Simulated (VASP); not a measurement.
ScAl3N4, 8 atoms in the cell. It takes space group P-43m (No. 215, cubic). Conventional cell: a = 4.856 Å, b = 4.856 Å, c = 4.856 Å, α = 90.00°, β = 90.00°, γ = 90.00°. Within 2.8 Å of Sc (site symmetry -43m) lie 4 N at 2.11 Å and 6 Al at 2.43 Å. Al (site symmetry -42m) has 4 N at 2.11 Å and 2 Sc at 2.43 Å within 2.8 Å. N (site symmetry 3m) has 3 Al at 2.11 Å and 1 Sc at 2.11 Å within 2.8 Å. The cell was generated, and may not be a known phase.

```yaml
Program: VASP 6.6.1
Task: relaxation of cell and atoms
Functional: PBE
Potentials_or_basis: VASP PAW PBE potentials, release 64 (Sc_sv, Al, N)
Cutoff: 600 eV
k_mesh: 3 × 3 × 3
Occupations: gaussian, width 0.15 eV
Spin: no spin polarisation
Dipole_correction: no
Further_INCAR_settings: ALGO = Normal; EDIFF = 1e-07; IBRION = 2; EDIFFG = -0.08; NSW = 36; ISIF = 3
```

Potentials or basis: VASP PAW PBE potentials, release 64 (Sc_sv, Al, N).

The run is started by

```sh
$ cat potpaw_PBE.64/Sc_sv/POTCAR potpaw_PBE.64/Al/POTCAR potpaw_PBE.64/N/POTCAR > POTCAR
$ mpirun -np 1 vasp_std > vasp.out
```

Hardware: 1 thread of Intel Xeon 8481C (shared host).

Task: How long does it take, and how much memory?

Result: Wall time 3.1 min on 1 thread of Intel Xeon 8481C, with other jobs on the host, peak memory 0.25 GiB. Counts: scf iterations 84, k points 4, ion steps 8.
